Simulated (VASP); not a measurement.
# PbF2 (I4/mmm) in VASP: notebook

Runs on PbF2. Level: r2SCAN. Tasks: single point.

All numbers are computed with VASP 6.6.1; they aren't measurements. Logs are shortened: lines on timing, memory, paths and dates and some standing lists are left out, and cuts for length are marked.

**1. The cell of the first run**

The structure is tetragonal, space group I4/mmm (No. 139). The conventional cell has a = 4.187 Å, b = 4.187 Å, c = 6.071 Å, α = 90.00°, β = 90.00°, γ = 90.00°. Within 3.4 Å of Pb (site symmetry 4/mmm) lie 8 F at 2.59 Å. Within 3.4 Å of F (site symmetry -4m2) lie 4 Pb at 2.59 Å and 6 F at 2.96 to 3.04 Å.

**2. Single point, r2SCAN (uniaxial x strain +2.5%)**

Input file POSCAR:

```
PbF2
1.0
    0.0000000000      2.9604388914      2.9604388914
    3.0356340392      0.0000000000      2.9604388914
    3.0356340392      2.9604388914      0.0000000000
Pb F
1 2
Direct
    0.0000000000      0.0000000000      0.0000000000
    0.2500000000      0.2500000000      0.2500000000
    0.7500000000      0.7500000000      0.7500000000
```

Input file INCAR.step1:

```
SYSTEM = PbF2
ALGO = Normal ; EDIFF = 1E-4
ENCUT = 520 ; GGA = PE
ISMEAR = 0 ; LASPH = .TRUE.
LCHARG = .FALSE. ; LREAL = .FALSE.
LWAVE = .TRUE. ; NBANDS = 21
NELM = 80 ; PREC = Accurate
SIGMA = 0.01
```

Input file INCAR.step2:

```
SYSTEM = PbF2
ALGO = Normal ; EDIFF = 1E-6
ENCUT = 520 ; ISIF = 2
ISMEAR = 0 ; ISTART = 1
LASPH = .TRUE. ; LCHARG = .FALSE.
LMIXTAU = .TRUE. ; LREAL = .FALSE.
LWAVE = .FALSE. ; METAGGA = R2SCAN
NBANDS = 21 ; NELM = 80
PREC = Accurate ; SIGMA = 0.01
```

Input file KPOINTS:

```
k-points
0
G
  8 8 8
  0 0 0
```

Potentials or basis: VASP PAW PBE potentials, release 64 (Pb_d, F).

The run is started by

```console
$ cat potpaw_PBE.64/Pb_d/POTCAR potpaw_PBE.64/F/POTCAR > POTCAR
$ cp INCAR.step1 INCAR
$ mpirun -np 1 vasp_std > vasp.out
$ cp INCAR.step2 INCAR
$ mpirun -np 1 vasp_std > vasp.out
```

OUTCAR:

```text
SYSTEM = PbF2
   EDIFF = 1E-6
   ENCUT = 520
   ISIF = 2
   ISMEAR = 0
   ISTART = 1
   LASPH = .TRUE.
   LREAL = .FALSE.
   METAGGA = R2SCAN
   NELM = 80
   PREC = Accurate

 ion  position               nearest neighbor table
   1  0.000  0.000  0.000-   2 2.59   3 2.59   3 2.59   3 2.59   3 2.59   2 2.59   2 2.59   2 2.59

   2  0.250  0.250  0.250-   1 2.59   1 2.59   1 2.59   1 2.59
   3  0.750  0.750  0.750-   1 2.59   1 2.59   1 2.59   1 2.59

  LATTYP: Found a body centered tetragonal cell.
 ALAT       =     4.1866928308
 C/A-ratio  =     1.4501345868

  Lattice vectors:

 A1 = (   3.0356340392,   0.0000000000,   2.9604388914)
 A2 = (   3.0356340392,   0.0000000000,  -2.9604388914)
 A3 = (  -3.0356340392,   2.9604388914,   0.0000000000)

Analysis of symmetry for initial positions (statically):
=====================================================================
 Subroutine PRICEL returns:
 Original cell was already a primitive cell.

 Routine SETGRP: Setting up the symmetry group for a
 body centered tetragonal supercell.

 Subroutine GETGRP returns: Found 16 space group operations
 (whereof 16 operations were pure point group operations)
 out of a pool of 16 trial point group operations.

The static configuration has the point symmetry D_4h.

Analysis of symmetry for dynamics (positions and initial velocities):
=====================================================================
 Subroutine PRICEL returns:
 Original cell was already a primitive cell.

 Routine SETGRP: Setting up the symmetry group for a
 body centered tetragonal supercell.

 Subroutine GETGRP returns: Found 16 space group operations
 (whereof 16 operations were pure point group operations)
 out of a pool of 16 trial point group operations.

The dynamic configuration has the point symmetry D_4h.

 Subroutine INISYM returns: Found 16 space group operations
 (whereof 16 operations are pure point group operations),
 and found     1 'primitive' translations

----------------------------------------------------------------------------------------

                                     Primitive cell

  volume of cell :      53.2098

  direct lattice vectors                    reciprocal lattice vectors
     0.000000000  2.960438891  2.960438891    -0.164710236  0.168893876  0.168893876
     3.035634039  0.000000000  2.960438891     0.164710236 -0.168893876  0.168893876
     3.035634039  2.960438891  0.000000000     0.164710236  0.168893876 -0.168893876

  length of vectors
     4.186692831  4.240197218  4.240197218     0.290137459  0.290137459  0.290137459

  position of ions in fractional coordinates (direct lattice)
     0.000000000  0.000000000  0.000000000
     0.250000000  0.250000000  0.250000000
     0.750000000  0.750000000  0.750000000

  ion indices of the primitive-cell ions
   primitive index   ion index
                 1           1
                 2           2
                 3           3

----------------------------------------------------------------------------------------

 KPOINTS: k-points

Automatic generation of k-mesh.
 Grid dimensions read from file:
 generate k-points for:    8    8    8

 Generating k-lattice:

  Cartesian coordinates                     Fractional coordinates (reciprocal lattice)
    -0.020588780  0.021111735  0.021111735     0.125000000  0.000000000  0.000000000
     0.020588780 -0.021111735  0.021111735     0.000000000  0.125000000  0.000000000
     0.020588780  0.021111735 -0.021111735     0.000000000  0.000000000  0.125000000

  Length of vectors
     0.036267182  0.036267182  0.036267182

  Shift w.r.t. Gamma in fractional coordinates (k-lattice)
     0.000000000  0.000000000  0.000000000

 Subroutine IBZKPT returns following result:
 ===========================================

 Found     59 irreducible k-points:

 Following reciprocal coordinates:
            Coordinates               Weight
  0.000000  0.000000  0.000000      1.000000
  0.125000  0.000000  0.000000      8.000000
  0.250000  0.000000  0.000000      8.000000
  0.375000 -0.000000 -0.000000      8.000000
  0.500000  0.000000  0.000000      4.000000
  0.125000  0.125000  0.000000      4.000000
[... 16 lines left out ...]
  0.250000  0.125000  0.125000      4.000000
  0.375000  0.125000  0.125000      8.000000
 [... further k-points ...]
   k-points           NKPTS =     59   k-points in BZ     NKDIM =     59   number of bands    NBANDS=     21
   number of dos      NEDOS =    301   number of ions     NIONS =      3
   total plane-waves  NPLWV =  32768
   dimension x,y,z NGX =    32 NGY =   32 NGZ =   32
   dimension x,y,z NGXF=    64 NGYF=   64 NGZF=   64
   ions per type =               1   2
   NGX,Y,Z   is equivalent  to a cutoff of  12.71, 12.55, 12.55 a.u.
   NGXF,Y,Z  is equivalent  to a cutoff of  25.41, 25.09, 25.09 a.u.
 SYSTEM =  PbF2
   PREC   = accura    normal or accurate (medium, high low for compatibility)
   ISTART =      1    job   : 0-new  1-cont  2-samecut
   ICHARG =      0    charge: 1-file 2-atom 10-const
   ISPIN  =      1    spin polarized calculation?
   LNONCOLLINEAR =      F non collinear calculations
   LSORBIT =      F    spin-orbit coupling
   LASPH  =      T    aspherical Exc in radial PAW
   ENCUT  =  520.0 eV  38.22 Ry    6.18 a.u.   7.78  7.88  7.88*2*pi/ulx,y,z
   NELM   =     80;   NELMIN=  2; NELMDL=  0     # of ELM steps
   EDIFF  = 0.1E-05   stopping-criterion for ELM
   LREAL  =      F    real-space projection
   EDIFFG = 0.1E-04   stopping-criterion for IOM
   NSW    =      0    number of steps for IOM
   IBRION =     -1    ionic relax: 0-MD 1-quasi-New 2-CG
   NFREE  =      0    steps in history (QN), initial steepest desc. (CG)
   ISIF   =      2    stress and relaxation
   ISYM   =      2    0-nonsym 1-usesym 2-fastsym
   POTIM  = 0.5000    time-step for ionic-motion
   TEBEG  =    0.0;   TEEND  =   0.0 temperature during run
   PSTRESS=    0.0 pullay stress
   NELECT =      28.0000    total number of electrons
   NUPDOWN=      -1.0000    fix difference up-down
   EMIN   =  10.00;   EMAX   =-10.00  energy-range for DOS
   EFERMI =   0.00;   METHOD = LEGACY
   ISMEAR =     0;   SIGMA  =   0.01  broadening in eV -4-tet -1-fermi 0-gaus
   EFERMI_NEDOS =   21; number of points for ismear=-14 and -15
   IALGO  =     38    algorithm
   IMIX   =      4    mixing-type and parameters
     AMIX     =   0.40;   BMIX     =  1.00
     AMIX_MAG =   1.60;   BMIX_MAG =  1.00
  volume/ion in A,a.u.               =      17.74       119.69
  Fermi-wavevector in a.u.,A,eV,Ry     =   1.321692  2.497636 23.767610  1.746870
  Thomas-Fermi vector in A             =   2.451427
   LORBIT       =      0    0 simple, 1 ext, 2 COOP (PROOUT), +10 PAW based schemes
   METAGGA = R2SCAN    functional components
   LHFCALC =     F    Hartree Fock is set to
   AEXX    =    0.0000 exact exchange contribution
   IVDW    =     0    specifies the selected vdW correction
   LEPSILON=     F    determine dielectric tensor
   LRPA    =     F    only Hartree local field effects (RPA)
 non-spin polarized calculation
 Gauss-broadening in eV      SIGMA  =   0.01
  energy-cutoff  :      520.00
  volume of cell :       53.21
 maximum number of plane-waves:      1452
   NGX = 15   NGY = 15   NGZ = 15

 number of electron      28.0000020 magnetization

 Free energy of the ion-electron system (eV)
  ---------------------------------------------------
  ext. energy  EPLUGINS =         0.00000000
  ---------------------------------------------------
  free energy    TOTEN  =       -70.15208332 eV

  energy without entropy =      -70.15208332  energy(sigma->0) =      -70.15208332

 E-fermi :   1.3347     XC(G=0):  -9.8933

 val. band max:        1.2601179926   @ k =  -0.2500   0.5000   0.2500
 cond. band min:       6.1417226274   @ k =   0.5000   0.5000   0.0000
 fundamental gap:      4.8816046348
 Fermi energy:         1.3347261059

 k-point     1 :       0.0000    0.0000    0.0000
  band No.  band energies     occupation
      1     -20.9617      2.00000
      2     -20.4066      2.00000
      3     -13.6140      2.00000
      4     -13.5964      2.00000
      5     -13.5964      2.00000
      6     -13.5655      2.00000
[... 13 lines left out ...]
     20      17.3697      0.00000
     21      19.0228      0.00000

 k-point     2 :       0.1250    0.0000    0.0000
  band No.  band energies     occupation
      1     -20.9350      2.00000
      2     -20.4304      2.00000
      3     -13.6046      2.00000
      4     -13.5912      2.00000
      5     -13.5725      2.00000
      6     -13.5655      2.00000
[... 13 lines left out ...]
     20      16.8513      0.00000
     21      18.6844      0.00000

 k-point     3 :       0.2500    0.0000    0.0000
  band No.  band energies     occupation
      1     -20.8646      2.00000
      2     -20.4929      2.00000
      3     -13.5947      2.00000
      4     -13.5869      2.00000
      5     -13.5571      2.00000
      6     -13.5507      2.00000
[... 13 lines left out ...]
     20      16.1713      0.00000
     21      17.4408      0.00000

 k-point     4 :       0.3750   -0.0000   -0.0000
  band No.  band energies     occupation
      1     -20.7734      2.00000
      2     -20.5751      2.00000
      3     -13.5936      2.00000
      4     -13.5904      2.00000
      5     -13.5408      2.00000
      6     -13.5365      2.00000
[... 13 lines left out ...]
     20      15.7645      0.00000
     21      16.4207      0.00000

 k-point     5 :       0.5000    0.0000    0.0000
  band No.  band energies     occupation
      1     -20.7012      2.00000
      2     -20.6427      2.00000
      3     -13.5945      2.00000
      4     -13.5925      2.00000
      5     -13.5334      2.00000
      6     -13.5293      2.00000
[... 13 lines left out ...]
     20      15.6384      0.00000
     21      16.0368      0.00000

 k-point     6 :       0.1250    0.1250    0.0000
  band No.  band energies     occupation
      1     -20.9253      2.00000
      2     -20.4391      2.00000
      3     -13.6017      2.00000
      4     -13.5861      2.00000
      5     -13.5690      2.00000
      6     -13.5654      2.00000
[... 13 lines left out ...]
     20      17.1565      0.00000
     21      19.1172      0.00000

 k-point     7 :       0.2500    0.1250   -0.0000
  band No.  band energies     occupation
      1     -20.8701      2.00000
      2     -20.4878      2.00000
      3     -13.5885      2.00000
      4     -13.5799      2.00000
      5     -13.5663      2.00000
      6     -13.5491      2.00000
[... 13 lines left out ...]
     20      16.8167      0.00000
     21      18.4140      0.00000
[... 291 lines left out ...]
      1     -20.6755      2.00000
      2     -20.6542      2.00000
      3     -13.5878      2.00000
      4     -13.5459      2.00000
      5     -13.5364      2.00000
      6     -13.4892      2.00000
[... 13 lines left out ...]
     20      17.5379      0.00000
     21      18.6382      0.00000

 k-point    21 :       0.5000    0.5000    0.0000
  band No.  band energies     occupation
      1     -20.7065      2.00000
      2     -20.6213      2.00000
      3     -13.5978      2.00000
      4     -13.5362      2.00000
      5     -13.5275      2.00000
      6     -13.5237      2.00000
[... 13 lines left out ...]
     20      18.8035      0.00000
     21      18.8095      0.00000

 k-point    22 :       0.0000    0.1250    0.1250
  band No.  band energies     occupation
      1     -20.9298      2.00000
      2     -20.4345      2.00000
      3     -13.5855      2.00000
      4     -13.5855      2.00000
      5     -13.5840      2.00000
      6     -13.5627      2.00000
[... 13 lines left out ...]
     20      17.5185      0.00000
     21      18.7224      0.00000

 k-point    23 :       0.2500    0.1250    0.1250
  band No.  band energies     occupation
      1     -20.8917      2.00000
      2     -20.4690      2.00000
      3     -13.5940      2.00000
      4     -13.5839      2.00000
      5     -13.5698      2.00000
      6     -13.5501      2.00000
[... 13 lines left out ...]
     20      16.3202      0.00000
     21      18.9122      0.00000

 k-point    24 :       0.3750    0.1250    0.1250
  band No.  band energies     occupation
      1     -20.8144      2.00000
      2     -20.5378      2.00000
      3     -13.5850      2.00000
      4     -13.5807      2.00000
      5     -13.5604      2.00000
      6     -13.5350      2.00000
[... 13 lines left out ...]
     20      16.2540      0.00000
     21      18.0002      0.00000

 [... further k-points ...]

------------------------ aborting loop because EDIFF is reached ----------------------------------------

  FORCE on cell =-STRESS in cart. coord.  units (eV):
  Direction    XX          YY          ZZ          XY          YZ          ZX
  --------------------------------------------------------------------------------------
  -------------------------------------------------------------------------------------
  Total       -0.9467994     -0.4861023     -0.4861023     -0.0000000      0.0000000     -0.0000000
  in kB      -28.5086691    -14.6368181    -14.6368181     -0.0000000      0.0000000     -0.0000000
  external PRESSURE =     -19.2607684 kB  Pullay stress =       0.0000000 kB

 VOLUME and BASIS-vectors are now :
 -----------------------------------------------------------------------------
  energy-cutoff  :      520.00
  volume of cell :       53.21
      direct lattice vectors                 reciprocal lattice vectors
     0.000000000  2.960438891  2.960438891    -0.164710236  0.168893876  0.168893876
     3.035634039  0.000000000  2.960438891     0.164710236 -0.168893876  0.168893876
     3.035634039  2.960438891  0.000000000     0.164710236  0.168893876 -0.168893876

 POSITION                                       TOTAL-FORCE (eV/Angst)
 -----------------------------------------------------------------------------------
      0.00000      0.00000      0.00000        -0.000000     -0.000000     -0.000000
      1.51782      1.48022      1.48022        -0.000000      0.000000      0.000000
      4.55345      4.44066      4.44066         0.000000     -0.000000     -0.000000
 -----------------------------------------------------------------------------------
    total drift:                                0.000000     -0.000000      0.000000

  FREE ENERGIE OF THE ION-ELECTRON SYSTEM (eV)
  ---------------------------------------------------
  free  energy   TOTEN  =       -70.1520833177 eV

  energy  without entropy=      -70.1520833177  energy(sigma->0) =      -70.15208332
```

Run time: 2.3 min. Hardware: 1 thread of Intel Xeon Platinum 8488C (Sapphire Rapids), shared host; peak memory 0.22 GiB.

Results:

```
Free energy            : -70.1521 eV
Pressure               : -1.9 GPa
Band gap on the k mesh : 4.88 eV (least direct gap 5.05 eV)
```

Stress tensor (GPa, compression positive):
```
-2.85  0.00  0.00
 0.00 -1.46  0.00
 0.00  0.00 -1.46
```

Levels at points of the mesh, in eV from the valence-band top:
```
           k point  band 10  band 11  band 12  band 13  band 14  band 15  band 16  band 17  band 18  band 19
(0.00, 0.00, 0.00)    -2.53    -2.48    -2.12    -1.96    -1.96     7.22     7.22     7.34    10.62    15.59
(0.50, 0.00, 0.00)    -2.71    -2.65    -2.21    -2.18    -0.07     5.36     8.13     8.17    13.39    14.17
(0.50, 0.50, 0.00)    -3.52    -1.69    -1.58    -1.57    -0.21     4.88     8.24     8.43     9.11    15.01
(0.00, 0.50, 0.50)    -3.49    -1.68    -1.59    -1.59    -0.08     4.97     8.36     8.36     9.10    14.77
```

Caveat: the cell differs from its parent crystal (uniaxial x strain +2.5%); the structure was generated, so it needn't be the stable form of PbF2; the PAW data sets were made with another functional, which shifts forces and pressure a little; spin-orbit coupling is left out, which moves the levels of the heavy elements. A k mesh can miss the band edges.

**3. Single point, r2SCAN (uniaxial z strain +4.5%)**

Input file POSCAR:

```
PbF2
1.0
    0.0000000000      2.9604388914      3.0942507293
    2.9604388914      0.0000000000      3.0942507293
    2.9604388914      2.9604388914      0.0000000000
Pb F
1 2
Direct
    0.0000000000      0.0000000000      0.0000000000
    0.2500000000      0.2500000000      0.2500000000
    0.7500000000      0.7500000000      0.7500000000
```

Input file INCAR.step1:

```
SYSTEM = PbF2
  ALGO = Normal
  EDIFF = 1E-4
  ENCUT = 520
  GGA = PE
  ISMEAR = 0
  LASPH = .TRUE.
  LCHARG = .FALSE.
  LREAL = .FALSE.
  LWAVE = .TRUE.
  NBANDS = 21
  NELM = 100
  PREC = Accurate
  SIGMA = 0.01
```

Input file INCAR.step2:

```
SYSTEM = PbF2
  ALGO = Normal
  EDIFF = 1E-7
  ENCUT = 520
  ISIF = 2
  ISMEAR = 0
  ISTART = 1
  LASPH = .TRUE.
  LCHARG = .FALSE.
  LMIXTAU = .TRUE.
  LREAL = .FALSE.
  LWAVE = .FALSE.
  METAGGA = R2SCAN
  NBANDS = 21
  NELM = 100
  PREC = Accurate
  SIGMA = 0.01
```

KPOINTS is that of step 2.

Potentials or basis: VASP PAW PBE potentials, release 64 (Pb_d, F).

The run is started by

```console
$ cat potpaw_PBE.64/Pb_d/POTCAR potpaw_PBE.64/F/POTCAR > POTCAR
$ cp INCAR.step1 INCAR
$ mpirun -np 1 vasp_std > vasp.out
$ cp INCAR.step2 INCAR
$ mpirun -np 1 vasp_std > vasp.out
```

Run time: 2.6 min. Hardware: 1 thread of Intel Xeon Platinum 8488C (Sapphire Rapids), shared host; peak memory 0.22 GiB.

The run converged. Its results:

```
Free energy            : -70.1291 eV
Pressure               : -3.2 GPa
Band gap on the k mesh : 4.82 eV (least direct gap 5.03 eV)
```

Stress tensor (GPa, compression positive):
```
-2.40  0.00  0.00
 0.00 -2.40  0.00
 0.00  0.00 -4.90
```

Levels at points of the mesh, in eV from the valence-band top:
| k point | band 10 | band 11 | band 12 | band 13 | band 14 | band 15 | band 16 | band 17 | band 18 | band 19 |
| --- | --- | --- | --- | --- | --- | --- | --- | --- | --- | --- |
| (0.00, 0.00, 0.00) | -2.44 | -2.36 | -2.10 | -1.82 | -1.82 | 7.14 | 7.14 | 7.35 | 10.55 | 15.34 |
| (0.50, 0.00, 0.00) | -2.61 | -2.51 | -2.12 | -2.07 | -0.09 | 5.31 | 8.03 | 8.08 | 13.32 | 14.03 |
| (0.50, 0.50, 0.00) | -3.33 | -1.64 | -1.49 | -1.49 | -0.05 | 4.98 | 8.27 | 8.27 | 9.11 | 14.54 |
| (0.50, 0.00, 0.50) | -3.38 | -1.65 | -1.46 | -1.45 | -0.28 | 4.82 | 8.04 | 8.39 | 9.12 | 14.96 |

Caveat: the cell differs from its parent crystal (uniaxial z strain +4.5%); the cell stands under tension; the structure was generated, so it needn't be the stable form of PbF2; the PAW data sets were made with another functional, which shifts forces and pressure a little; spin-orbit coupling is left out, which moves the levels of the heavy elements.
